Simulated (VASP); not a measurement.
# Hg (I4/mmm) in VASP: elastic constants with SVWN5

Aim: the elastic constants of Hg with SVWN5.

Everything below comes from runs of VASP 6.6.1. Logs are shortened: lines on timing, memory, paths and dates and some standing lists are left out, and cuts for length are marked.

## 1. The cell of the first run

It takes space group I4/mmm (No. 139, tetragonal). The conventional cell has a = 3.753 Å, b = 3.753 Å, c = 3.834 Å, α = 90.00°, β = 90.00°, γ = 90.00°. Hg (site symmetry 4/mmm) has 14 Hg at 3.27 to 3.83 Å within 4.3 Å.

## 2. Elastic constants, SVWN5

The input, INCAR:

```
ALGO     = Normal         # electronic algorithm
EDIFF    = 1E-8           # SCF threshold, eV
ENCUT    = 500            # plane-wave cutoff, eV
GGA      = VW             # functional
GGA_COMPAT= False        
IBRION   = 6              # ionic algorithm
ISIF     = 3              # what is computed and relaxed
ISMEAR   = 0              # smearing method
LASPH    = True           # aspherical terms in the spheres
LCHARG   = True           # write CHGCAR
LREAL    = False          # projectors in reciprocal space
LWAVE    = False          # write WAVECAR
NBANDS   = 12             # bands
NELM     = 120            # most SCF steps
NFREE    = 2            
NSW      = 1              # ionic steps
POTIM    = 0.015          # step
PREC     = Accurate       # precision mode
SIGMA    = 0.05           # smearing width, eV
```

The input, KPOINTS:

```
k-points
0
Gamma
  7 7 7
```

The input, POSCAR:

```
Hg
1.0
   -1.8767364350      1.8767364350      1.9168448550
    1.8767364350     -1.8767364350      1.9168448550
    1.8767364350      1.8767364350     -1.9168448550
Hg
1
Direct
    0.5000000000      0.5000000000      0.0000000000
```

Potentials or basis: VASP PAW PBE potentials, release 64 (Hg).

Started as:

```bash
cat potpaw_PBE.64/Hg/POTCAR > POTCAR
mpirun -np 1 vasp_std > vasp.out
```

OUTCAR:

```text
EDIFF = 1E-8
   ENCUT = 500
   GGA = VW
   IBRION = 6
   ISIF = 3
   ISMEAR = 0
   LASPH = True
   LREAL = False
   NELM = 120
   NFREE = 2
   NSW = 1
   POTIM = 0.015
   PREC = Accurate

 ion  position               nearest neighbor table
   1  0.500  0.500  0.000-

  LATTYP: Found a body centered tetragonal cell.
 ALAT       =     3.7534728700
 C/A-ratio  =     1.0213713653

  Lattice vectors:

 A1 = (  -1.8767364350,   1.8767364350,   1.9168448550)
 A2 = (   1.8767364350,  -1.8767364350,   1.9168448550)
 A3 = (   1.8767364350,   1.8767364350,  -1.9168448550)

Analysis of symmetry for initial positions (statically):
=====================================================================
 Subroutine PRICEL returns:
 Original cell was already a primitive cell.

 Routine SETGRP: Setting up the symmetry group for a
 body centered tetragonal supercell.

 Subroutine GETGRP returns: Found 16 space group operations
 (whereof 16 operations were pure point group operations)
 out of a pool of 16 trial point group operations.

The static configuration has the point symmetry D_4h.

Analysis of symmetry for dynamics (positions and initial velocities):
=====================================================================
 Subroutine PRICEL returns:
 Original cell was already a primitive cell.

 Routine SETGRP: Setting up the symmetry group for a
 body centered tetragonal supercell.

 Subroutine GETGRP returns: Found 16 space group operations
 (whereof 16 operations were pure point group operations)
 out of a pool of 16 trial point group operations.

The dynamic configuration has the point symmetry D_4h.

 Subroutine INISYM returns: Found 16 space group operations
 (whereof 16 operations are pure point group operations),
 and found     1 'primitive' translations

----------------------------------------------------------------------------------------

[... 342 lines left out ...]
      8      15.7339      0.00000
      9      15.7339      0.00000
     10      15.8917      0.00000
     11      16.2680      0.00000
     12      16.2680      0.00000
[... 331 lines left out ...]
 k-point    24 :      -0.4286    0.4286    0.1429
  band No.  band energies     occupation
      1      -5.6942      2.00000
      2      -5.4490      2.00000
      3      -4.9241      2.00000
      4      -4.7318      2.00000
      5      -4.2020      2.00000
      6      -1.1542      2.00000
      7       2.6770      0.00000
      8       8.6538      0.00000
      9       9.9078      0.00000
     10      16.0807      0.00000
     11      17.1087      0.00000
     12      17.2950      0.00000

 [... further k-points ...]

------------------------ aborting loop because EDIFF is reached ----------------------------------------

  FORCE on cell =-STRESS in cart. coord.  units (eV):
  Direction    XX          YY          ZZ          XY          YZ          ZX
  --------------------------------------------------------------------------------------
  -------------------------------------------------------------------------------------
  Total       -0.8397322     -0.8397322     -0.8295461      0.0000000      0.0000000      0.0000000
  in kB      -49.8193252    -49.8193252    -49.2150088      0.0000000      0.0000000      0.0000000
  external PRESSURE =     -49.6178864 kB  Pullay stress =       0.0000000 kB
[... 16 lines left out ...]
  FREE ENERGIE OF THE ION-ELECTRON SYSTEM (eV)
  ---------------------------------------------------
  free  energy   TOTEN  =        -0.8504057650 eV

  energy  without entropy=       -0.8490224822  energy(sigma->0) =       -0.84971412

 INTERNAL STRAIN TENSORS FROM STRAINED CELLS
 ============================================

 INTERNAL STRAIN TENSOR FOR ION    1 for displacements in x,y,z  (eV/Angst):
          X           Y           Z          XY          YZ          ZX
  --------------------------------------------------------------------------------
  x     0.00000    -0.00000     0.00000    -0.00000     0.00000     0.00000
  y    -0.00000     0.00000     0.00000     0.00000     0.00000    -0.00000
  z    -0.00000     0.00000     0.00000     0.00000     0.00000     0.00000

 INTERNAL STRAIN TENSORS FROM DISPLACED ATOMS
 ============================================

 INTERNAL STRAIN TENSOR FOR ION    1 for displacements in x,y,z  (eV/Angst):
          X           Y           Z          XY          YZ          ZX
  --------------------------------------------------------------------------------
  x     0.00000     0.00000     0.00000     0.00000     0.00000     0.00000
  y     0.00000     0.00000     0.00000     0.00000     0.00000     0.00000
  z     0.00000     0.00000     0.00000     0.00000     0.00000     0.00000

 Eigenvectors and eigenvalues of the dynamical matrix
 ----------------------------------------------------

   1 f  =    0.000000 THz     0.000000 2PiTHz    0.000000 cm-1     0.000000 meV
             X         Y         Z           dx          dy          dz
      0.000000  0.000000  1.916845     0.000000    0.000000    1.000000

   2 f  =    0.000000 THz     0.000000 2PiTHz    0.000000 cm-1     0.000000 meV
             X         Y         Z           dx          dy          dz
      0.000000  0.000000  1.916845     0.000000    1.000000    0.000000

   3 f  =    0.000000 THz     0.000000 2PiTHz    0.000000 cm-1     0.000000 meV
             X         Y         Z           dx          dy          dz
      0.000000  0.000000  1.916845     1.000000    0.000000    0.000000

--------------------------------------------------------------------------------------------------------

 ELASTIC MODULI CONTR FROM IONIC RELAXATION (kBar)
 Direction    XX          YY          ZZ          XY          YZ          ZX
 --------------------------------------------------------------------------------
 XX           0.0000      0.0000      0.0000      0.0000      0.0000      0.0000
 YY           0.0000      0.0000      0.0000      0.0000      0.0000      0.0000
 ZZ           0.0000      0.0000      0.0000      0.0000      0.0000      0.0000
 XY           0.0000      0.0000      0.0000      0.0000      0.0000      0.0000
 YZ           0.0000      0.0000      0.0000      0.0000      0.0000      0.0000
 ZX           0.0000      0.0000      0.0000      0.0000      0.0000      0.0000
 --------------------------------------------------------------------------------

 TOTAL ELASTIC MODULI (kBar)
 Direction    XX          YY          ZZ          XY          YZ          ZX
 --------------------------------------------------------------------------------
 XX         198.5818    203.3393    186.2039      0.0000      0.0000      0.0000
 YY         203.3393    198.5818    186.2039      0.0000     -0.0000      0.0000
 ZZ         186.2039    186.2039    234.5583      0.0000      0.0000      0.0000
 XY           0.0000      0.0000      0.0000    -97.6332      0.0000      0.0000
 YZ           0.0000     -0.0000      0.0000      0.0000    -89.5556      0.0000
 ZX           0.0000      0.0000      0.0000      0.0000      0.0000    -89.5556
 --------------------------------------------------------------------------------
```

OSZICAR:

```text
N       E                     dE             d eps       ncg     rms          rms(c)
DAV:   1     0.731949243514E+02    0.73195E+02   -0.61855E+03   968   0.913E+02
DAV:   2     0.471447148414E+00   -0.72723E+02   -0.68911E+02  1056   0.225E+02
DAV:   3    -0.896090624286E+00   -0.13675E+01   -0.13661E+01  1108   0.341E+01
DAV:   4    -0.897596194487E+00   -0.15056E-02   -0.15055E-02  1064   0.115E+00
[... 179 lines left out ...]
DAV:   2    -0.850439075483E+00   -0.11678E-02   -0.11903E-02   996   0.107E+00    0.485E-02
DAV:   3    -0.850423903471E+00    0.15172E-04   -0.33479E-05  1100   0.520E-02    0.273E-02
DAV:   4    -0.850406264535E+00    0.17639E-04   -0.52122E-05  1040   0.452E-02    0.715E-03
DAV:   5    -0.850405767312E+00    0.49722E-06   -0.22424E-06  1060   0.144E-02    0.127E-03
DAV:   6    -0.850405765012E+00    0.22997E-08   -0.29644E-08  1020   0.144E-03
  17 F= -.85040577E+00 E0= -.84971412E+00  d E =-.138328E-02
```

Wall time 1.8 min (1 thread of Intel Xeon Platinum 8259CL at 2.50GHz (Skylake/Cascade Lake), shared host); peak memory 0.18 GiB.

Results:

```
Voigt bulk modulus : 15 GPa
```

Elastic tensor in Voigt notation (GPa, in the Cartesian axes of the cell as first typed):
```
 15  15  14   0   0   0
 15  15  14   0   0   0
 14  14  18   0   0   0
  0   0   0  -9   0   0
  0   0   0   0  -9   0
  0   0   0   0   0 -10
```

Clamped-ion elastic tensor (GPa):
```
 15  15  14   0   0   0
 15  15  14   0   0   0
 14  14  18   0   0   0
  0   0   0  -9   0   0
  0   0   0   0  -9   0
  0   0   0   0   0 -10
```

Pressure term: the cell is under a tension of 5.0 GPa (a pressure of −5.0 GPa), the mean of the first three numbers on OUTCAR's first "in kB" line. That line isn't among those quoted here. By the convention of its IBRION = 6 tables, VASP leaves the pressure out of the nine constants of the upper-left block (C11, C12, …, C33). The slopes of stress against strain, which give the moduli and decide stability, include it. So 5.0 GPa was taken from those nine, and the others, such as C44, are unchanged. That makes C11 15 GPa in place of 20, and the Voigt bulk modulus 15 GPa in place of 20. The table in the OUTCAR excerpt is as VASP printed it.

Caveat: the cell is under stress, which shifts elastic constants; the elastic tensor has a negative eigenvalue, so either the cell is unstable as it stands or the mesh is too thin; the PAW data sets were made with another functional, which shifts forces and pressure a little; spin-orbit coupling is left out, which moves the levels of the heavy elements.
